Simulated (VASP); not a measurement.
# SiMo3 in VASP: single point with PBEsol

Aim: the single point of SiMo3 with PBEsol.

All numbers are computed with VASP 6.6.1; they aren't measurements. Logs are shortened: lines on timing, memory, paths and dates and some standing lists are left out, and cuts for length are marked.

## Step 1: The cell of the first run

The cell holds a slab with vacuum, 32 atoms: a = 4.862 Å, b = 6.875 Å, c = 27.891 Å, α = 90.00°, β = 90.00°, γ = 90.00°.

## Step 2: Single point, PBEsol

INCAR reads:

```
PREC = Accurate ; ENCUT = 520
EDIFF = 1E-6 ; ISMEAR = 0
SIGMA = 0.1 ; LREAL = Auto
LASPH = True ; NELM = 80
ALGO = Normal ; ISIF = 2
LWAVE = False ; LCHARG = False
LDIPOL = True ; IDIPOL = 3
DIPOL = 0.5 0.5 0.500 ; GGA = PS
NBANDS = 206 ; LUSENCCL = False
```

KPOINTS reads:

```
Automatic mesh
0
Gamma
  7 5 1
```

POSCAR reads:

```
SiMo3
1.0
    4.8615851673      0.0000000000      0.0000000000
    0.0000000000      6.8753196783      0.0000000000
    0.0000000000      0.0000000000     27.8912243967
Mo Si
24 8
Direct
    0.2500000000      0.2500000000      0.2689017841
    0.7500000000      0.2500000000      0.2689017841
    0.5000000000      0.6250000000      0.2997148795
    0.0000000000      0.8750000000      0.2997148795
    0.5000000000      0.3750000000      0.3613410704
    0.0000000000      0.1250000000      0.3613410704
    0.2500000000      0.7500000000      0.3921541659
    0.7500000000      0.7500000000      0.3921541659
    0.5000000000      0.1250000000      0.4229672614
    0.0000000000      0.3750000000      0.4229672614
    0.5000000000      0.8750000000      0.4845934523
    0.0000000000      0.6250000000      0.4845934523
    0.2500000000      0.2500000000      0.5154065477
    0.7500000000      0.2500000000      0.5154065477
    0.5000000000      0.6250000000      0.5462196432
    0.0000000000      0.8750000000      0.5462196432
    0.5000000000      0.3750000000      0.6078458341
    0.0000000000      0.1250000000      0.6078458341
    0.2500000000      0.7500000000      0.6386589296
    0.7500000000      0.7500000000      0.6386589296
    0.5000000000      0.1250000000      0.6694720250
    0.0000000000      0.3750000000      0.6694720250
    0.5000000000      0.8750000000      0.7310982159
    0.0000000000      0.6250000000      0.7310982159
    0.0000000000      0.5000000000      0.3305279750
    0.5000000000      0.0000000000      0.3305279750
    0.0000000000      0.0000000000      0.4537803568
    0.5000000000      0.5000000000      0.4537803568
    0.0000000000      0.5000000000      0.5770327386
    0.5000000000      0.0000000000      0.5770327386
    0.0000000000      0.0000000000      0.7002851205
    0.5000000000      0.5000000000      0.7002851205
```

Potentials or basis: VASP PAW PBE potentials, release 64 (Mo_sv, Si).

Run with:

```sh
$ cat potpaw_PBE.64/Mo_sv/POTCAR potpaw_PBE.64/Si/POTCAR > POTCAR
$ mpirun -np 1 vasp_std > vasp.out
```

OUTCAR:

```text
PREC = Accurate
   ENCUT = 520
   EDIFF = 1E-6
   ISMEAR = 0
   LREAL = Auto
   LASPH = True
   NELM = 80
   ISIF = 2
   GGA = PS

 ion  position               nearest neighbor table
   1  0.250  0.250  0.269-   2 2.43   2 2.43  26 2.72  25 2.72   6 2.98   5 2.98   4 2.98   3 2.98

   2  0.750  0.250  0.269-   1 2.43   1 2.43  26 2.72  25 2.72   6 2.98   5 2.98   4 2.98   3 2.98

   3  0.500  0.625  0.300-   5 2.43  25 2.72  25 2.72  26 2.72   1 2.98   2 2.98   4 2.98   4 2.98
                             7 2.98   8 2.98
   4  0.000  0.875  0.300-   6 2.43  26 2.72  26 2.72  25 2.72   1 2.98   2 2.98   3 2.98   3 2.98
                             7 2.98   8 2.98
   5  0.500  0.375  0.361-   3 2.43   9 2.43  25 2.72  25 2.72  26 2.72  28 2.72   1 2.98   2 2.98
                             6 2.98   6 2.98   7 2.98   8 2.98  10 2.98  10 2.98
   6  0.000  0.125  0.361-   4 2.43  10 2.43  26 2.72  26 2.72  25 2.72  27 2.72   1 2.98   2 2.98
                             5 2.98   5 2.98   7 2.98   8 2.98   9 2.98   9 2.98
   7  0.250  0.750  0.392-   8 2.43   8 2.43  26 2.72  27 2.72  28 2.72  25 2.72  10 2.98   9 2.98
                             5 2.98   6 2.98  12 2.98  11 2.98   3 2.98   4 2.98
   8  0.750  0.750  0.392-   7 2.43   7 2.43  26 2.72  27 2.72  28 2.72  25 2.72  10 2.98   9 2.98
                             5 2.98   6 2.98  12 2.98  11 2.98   3 2.98   4 2.98
   9  0.500  0.125  0.423-  11 2.43   5 2.43  27 2.72  27 2.72  28 2.72  26 2.72  13 2.98  14 2.98
[... 33 lines left out ...]
  26  0.500  0.000  0.331-   6 2.72   6 2.72   5 2.72   2 2.72   7 2.72   8 2.72   1 2.72   4 2.72
                             4 2.72   3 2.72   9 2.72
  27  0.000  0.000  0.454-   9 2.72   9 2.72  10 2.72   8 2.72  13 2.72  14 2.72   7 2.72  11 2.72
                            11 2.72  12 2.72  16 2.72   6 2.72
  28  0.500  0.500  0.454-  10 2.72  10 2.72   9 2.72   8 2.72  13 2.72  14 2.72   7 2.72  12 2.72
                            12 2.72  11 2.72  15 2.72   5 2.72
  29  0.000  0.500  0.577-  12 2.72  15 2.72  15 2.72  16 2.72  14 2.72  13 2.72  17 2.72  17 2.72
                            18 2.72  22 2.72  20 2.72  19 2.72
  30  0.500  0.000  0.577-  11 2.72  16 2.72  16 2.72  15 2.72  14 2.72  13 2.72  18 2.72  18 2.72
                            17 2.72  21 2.72  20 2.72  19 2.72
  31  0.000  0.000  0.700-  23 2.72  23 2.72  24 2.72  20 2.72  19 2.72  21 2.72  21 2.72  22 2.72
                            18 2.72
  32  0.500  0.500  0.700-  24 2.72  24 2.72  23 2.72  20 2.72  19 2.72  22 2.72  22 2.72  21 2.72
                            17 2.72

  LATTYP: Found a simple orthorhombic cell.
 ALAT       =     4.8615851673
 B/A-ratio  =     1.4142135624
 C/A-ratio  =     5.7370638253

  Lattice vectors:

 A1 = (   4.8615851673,   0.0000000000,   0.0000000000)
 A2 = (   0.0000000000,   6.8753196783,   0.0000000000)
 A3 = (   0.0000000000,   0.0000000000,  27.8912243967)

Analysis of symmetry for initial positions (statically):
=====================================================================
 Subroutine PRICEL returns:
 Original cell was already a primitive cell.

 Routine SETGRP: Setting up the symmetry group for a
 simple orthorhombic supercell.

 Subroutine GETGRP returns: Found  4 space group operations
 (whereof  2 operations were pure point group operations)
 out of a pool of  8 trial point group operations.

The static configuration has the point symmetry C_1h.
 The point group associated with its full space group is C_2v.

Analysis of symmetry for dynamics (positions and initial velocities):
=====================================================================
 Subroutine PRICEL returns:
 Original cell was already a primitive cell.

 Routine SETGRP: Setting up the symmetry group for a
 simple orthorhombic supercell.

 Subroutine GETGRP returns: Found  4 space group operations
 (whereof  2 operations were pure point group operations)
 out of a pool of  8 trial point group operations.

The dynamic configuration has the point symmetry C_1h.
 The point group associated with its full space group is C_2v.

 Subroutine INISYM returns: Found  4 space group operations
 (whereof  2 operations are pure point group operations),
 and found     1 'primitive' translations

----------------------------------------------------------------------------------------

                                     Primitive cell

  volume of cell :     932.2628

  direct lattice vectors                    reciprocal lattice vectors
     4.861585167  0.000000000  0.000000000     0.205694226  0.000000000  0.000000000
     0.000000000  6.875319678  0.000000000     0.000000000  0.145447782  0.000000000
     0.000000000  0.000000000 27.891224397     0.000000000  0.000000000  0.035853571

  length of vectors
     4.861585167  6.875319678 27.891224397     0.205694226  0.145447782  0.035853571

  position of ions in fractional coordinates (direct lattice)
     0.250000000  0.250000000  0.268901784
[... 73 lines left out ...]
 generate k-points for:    7    5    1

 Generating k-lattice:

  Cartesian coordinates                     Fractional coordinates (reciprocal lattice)
     0.029384889  0.000000000  0.000000000     0.142857143  0.000000000  0.000000000
     0.000000000  0.029089556  0.000000000     0.000000000  0.200000000  0.000000000
     0.000000000  0.000000000  0.035853571     0.000000000  0.000000000  1.000000000

  Length of vectors
     0.029384889  0.029089556  0.035853571

  Shift w.r.t. Gamma in fractional coordinates (k-lattice)
     0.000000000  0.000000000  0.000000000

 Subroutine IBZKPT returns following result:
 ===========================================

 Found     12 irreducible k-points:

 Following reciprocal coordinates:
            Coordinates               Weight
  0.000000  0.000000  0.000000      1.000000
  0.142857  0.000000  0.000000      2.000000
  0.285714  0.000000  0.000000      2.000000
  0.428571  0.000000  0.000000      2.000000
  0.000000  0.200000  0.000000      2.000000
  0.142857  0.200000  0.000000      4.000000
  0.285714  0.200000  0.000000      4.000000
  0.428571  0.200000  0.000000      4.000000
  0.000000  0.400000  0.000000      2.000000
  0.142857  0.400000  0.000000      4.000000
  0.285714  0.400000  0.000000      4.000000
  0.428571  0.400000  0.000000      4.000000
   k-points           NKPTS =     12   k-points in BZ     NKDIM =     12   number of bands    NBANDS=    206
   number of dos      NEDOS =    301   number of ions     NIONS =     32
   total plane-waves  NPLWV = 408240
   dimension x,y,z NGX =    36 NGY =   54 NGZ =  210
   dimension x,y,z NGXF=    72 NGYF=  108 NGZF=  420
   ions per type =              24   8
   NGX,Y,Z   is equivalent  to a cutoff of  12.31, 13.06, 12.52 a.u.
   NGXF,Y,Z  is equivalent  to a cutoff of  24.62, 26.11, 25.03 a.u.
 SYSTEM =  unknown system
   PREC   = accura    normal or accurate (medium, high low for compatibility)
   ISTART =      0    job   : 0-new  1-cont  2-samecut
   ICHARG =      2    charge: 1-file 2-atom 10-const
   ISPIN  =      1    spin polarized calculation?
   LNONCOLLINEAR =      F non collinear calculations
   LSORBIT =      F    spin-orbit coupling
   LASPH  =      T    aspherical Exc in radial PAW
   ENCUT  =  520.0 eV  38.22 Ry    6.18 a.u.   9.04 12.78 51.86*2*pi/ulx,y,z
   NELM   =     80;   NELMIN=  2; NELMDL= -5     # of ELM steps
   EDIFF  = 0.1E-05   stopping-criterion for ELM
   LREAL  =      T    real-space projection
   EDIFFG = 0.1E-04   stopping-criterion for IOM
   NSW    =      0    number of steps for IOM
   IBRION =     -1    ionic relax: 0-MD 1-quasi-New 2-CG
   NFREE  =      0    steps in history (QN), initial steepest desc. (CG)
   ISIF   =      2    stress and relaxation
   ISYM   =      2    0-nonsym 1-usesym 2-fastsym
   POTIM  = 0.5000    time-step for ionic-motion
   TEBEG  =    0.0;   TEEND  =   0.0 temperature during run
   PSTRESS=    0.0 pullay stress
   NELECT =     368.0000    total number of electrons
   NUPDOWN=      -1.0000    fix difference up-down
   EMIN   =  10.00;   EMAX   =-10.00  energy-range for DOS
   EFERMI =   0.00;   METHOD = LEGACY
   ISMEAR =     0;   SIGMA  =   0.10  broadening in eV -4-tet -1-fermi 0-gaus
   EFERMI_NEDOS =   21; number of points for ismear=-14 and -15
   IALGO  =     38    algorithm
   IMIX   =      4    mixing-type and parameters
     AMIX     =   0.40;   BMIX     =  1.00
     AMIX_MAG =   1.60;   BMIX_MAG =  1.00
  volume/ion in A,a.u.               =      29.13       196.60
  Fermi-wavevector in a.u.,A,eV,Ry     =   1.200912  2.269395 19.622193  1.442190
  Thomas-Fermi vector in A             =   2.336735
   LORBIT       =      0    0 simple, 1 ext, 2 COOP (PROOUT), +10 PAW based schemes
   GGA     = PS    functional components
   LHFCALC =     F    Hartree Fock is set to
   AEXX    =    0.0000 exact exchange contribution
   IVDW    =     0    specifies the selected vdW correction
   LEPSILON=     F    determine dielectric tensor
   LRPA    =     F    only Hartree local field effects (RPA)
 non-spin polarized calculation
 Gauss-broadening in eV      SIGMA  =   0.10
  energy-cutoff  :      520.00
  volume of cell :      932.26
 maximum number of plane-waves:     25149
   NGX = 19   NGY = 25   NGZ =103

 dipolmoment           0.000000      0.000000      0.308522 electrons x Angstroem

 number of electron     368.0000006 magnetization

 dipolmoment           0.000000      0.000000     -0.197526 electrons x Angstroem

 Free energy of the ion-electron system (eV)
  ---------------------------------------------------
  ext. energy  EPLUGINS =         0.00000000
  ---------------------------------------------------
  free energy    TOTEN  =      -325.37613494 eV

  energy without entropy =     -325.23536654  energy(sigma->0) =     -325.30575074

 E-fermi :   4.2518     XC(G=0):  -7.4294

 val. band max:        4.2363898531   @ k =   0.4286   0.2000   0.0000
 cond. band min:       4.2583586352   @ k =   0.1429   0.4000   0.0000
 fundamental gap:      0.0219687821
 Fermi energy:         4.2517892457

 k-point     1 :       0.0000    0.0000    0.0000
  band No.  band energies     occupation
      1     -56.9352      2.00000
      2     -56.9094      2.00000
      3     -56.8708      2.00000
      4     -56.8193      2.00000
      5     -56.8090      2.00000
      6     -56.8011      2.00000
[... 2377 lines left out ...]
    195       4.6894      0.00000
    196       4.7211      0.00000
 [bands above 196 left out]

------------------------ aborting loop because EDIFF is reached ----------------------------------------

 vacuum level on the upper side and lower side of the slab       (xc-potential included)        -0.642         0.369

  FORCE on cell =-STRESS in cart. coord.  units (eV):
  Direction    XX          YY          ZZ          XY          YZ          ZX
  --------------------------------------------------------------------------------------
  -------------------------------------------------------------------------------------
  Total      -16.7990502    -21.1214482    -14.7733406      0.0000000      0.0000000      0.0000000
  in kB      -28.8706749    -36.2991036    -25.3893113      0.0000000      0.0000000      0.0000000
  external PRESSURE =     -30.1863633 kB  Pullay stress =       0.0000000 kB

 VOLUME and BASIS-vectors are now :
 -----------------------------------------------------------------------------
  energy-cutoff  :      520.00
  volume of cell :      932.26
      direct lattice vectors                 reciprocal lattice vectors
     4.861585167  0.000000000  0.000000000     0.205694226  0.000000000  0.000000000
     0.000000000  6.875319678  0.000000000     0.000000000  0.145447782  0.000000000
     0.000000000  0.000000000 27.891224397     0.000000000  0.000000000  0.035853571

 POSITION                                       TOTAL-FORCE (eV/Angst)
 -----------------------------------------------------------------------------------
      1.21540      1.71883      7.50000         0.000000     -0.000000      1.638325
      3.64619      1.71883      7.50000         0.000000     -0.000000      1.638325
      2.43079      4.29707      8.35941         0.000000      0.419822      0.506912
      0.00000      6.01590      8.35941         0.000000     -0.419822      0.506912
      2.43079      2.57824     10.07824         0.000000      0.782675     -1.097119
      0.00000      0.85941     10.07824         0.000000     -0.782675     -1.097119
[... 24 lines left out ...]
      0.00000      0.00000     19.53181         0.000000     -0.470681      0.368776
      2.43079      3.43766     19.53181         0.000000      0.470681      0.368776
 -----------------------------------------------------------------------------------
    total drift:                                0.000000      0.000000     -0.011111

  FREE ENERGIE OF THE ION-ELECTRON SYSTEM (eV)
  ---------------------------------------------------
  free  energy   TOTEN  =      -325.3761349385 eV

  energy  without entropy=     -325.2353665403  energy(sigma->0) =     -325.30575074

 vacuum level on the upper side and lower side of the slab         7.841         8.878
```

It took 21 min on 1 × NVIDIA H100 80GB with 1 thread of Intel Xeon Platinum 8481C at 2.70GHz (Sapphire Rapids), shared host; peak memory 2.5 GiB.

What came out:

```
Free energy            : -325.3761 eV
Largest force          : 2.341 eV/Å
Band gap on the k mesh : zero (bands 184 and 185 overlap by 0.60 eV)
```

Forces on the atoms (eV/Å):
```
Mo   0.000  0.000  1.638
Mo   0.000  0.000  1.638
Mo   0.000  0.420  0.507
Mo   0.000 -0.420  0.507
Mo   0.000  0.783 -1.097
Mo   0.000 -0.783 -1.097
Mo   0.000  0.000 -0.051
Mo   0.000  0.000 -0.051
Mo   0.000 -0.301  0.182
Mo   0.000  0.301  0.182
Mo   0.000  0.117 -0.248
Mo   0.000 -0.117 -0.248
Mo   0.000  0.000  0.061
Mo   0.000  0.000  0.061
Mo   0.000 -0.180  0.247
Mo   0.000  0.180  0.247
Mo   0.000  0.203 -0.147
Mo   0.000 -0.203 -0.147
Mo   0.000  0.000  0.239
Mo   0.000  0.000  0.239
Mo   0.000 -1.314  1.230
Mo   0.000  1.314  1.230
Mo   0.000 -1.404 -1.874
Mo   0.000  1.404 -1.874
Si   0.000  0.240 -1.102
Si   0.000 -0.240 -1.102
Si   0.000 -0.045 -0.020
Si   0.000  0.045 -0.020
Si   0.000  0.003  0.066
Si   0.000 -0.003  0.066
Si   0.000 -0.471  0.369
Si   0.000  0.471  0.369
```

Caveat: the PAW data sets were made with another functional, which shifts forces and pressure a little.

The gap in the log of VASP goes by the Fermi energy; the results here count the filled bands.